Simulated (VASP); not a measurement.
Input of a VASP 6.6.1 run:

INCAR

```
SYSTEM = B2Pd
PREC = Accurate
ENCUT = 500
EDIFF = 1E-6
ISMEAR = 0
SIGMA = 0.1
LREAL = .False.
LASPH = .True.
NELM = 120
ALGO = Normal
ISIF = 2
LWAVE = .False.
LCHARG = .False.
GGA = PE
NBANDS = 15
GGA_COMPAT = .False.
```

The input KPOINTS:

```
Automatic mesh
0
Gamma
  6 6 6
  0 0 0
```

POSCAR

```
B2Pd
1.0
    3.6190085190      0.0000000000      0.0000000000
   -1.8095042595      3.1341533139      0.0000000000
    0.0000000000      0.0000000000      3.7369952926
B Pd
2 1
Direct
    0.3333333333      0.6666666667      0.5000000000
    0.6666666667      0.3333333333      0.5000000000
    0.0000000000      0.0000000000      0.5000000000
```

Potentials or basis: VASP PAW PBE potentials, release 64 (B, Pd).

The run is started by

```bash
$ cat potpaw_PBE.64/B/POTCAR potpaw_PBE.64/Pd/POTCAR > POTCAR
$ mpirun -np 1 vasp_std > vasp.out
```

Question: Estimate the band gap on the k mesh.

Answer: Zero (bands 8 and 9 overlap by 3.03 eV).

Question: Estimate the pressure.

Answer: 0.1 GPa.

Stress tensor (GPa, compression positive):
```
 0.31  0.00  0.00
 0.00  0.31  0.00
 0.00  0.00 -0.38
```

Time and hardware: the PBE single point behind this (3 atoms in its input) needed 14 s (wall time) on one MPI rank of Intel Xeon 8481C. The host was shared with other jobs, which can slow a run.
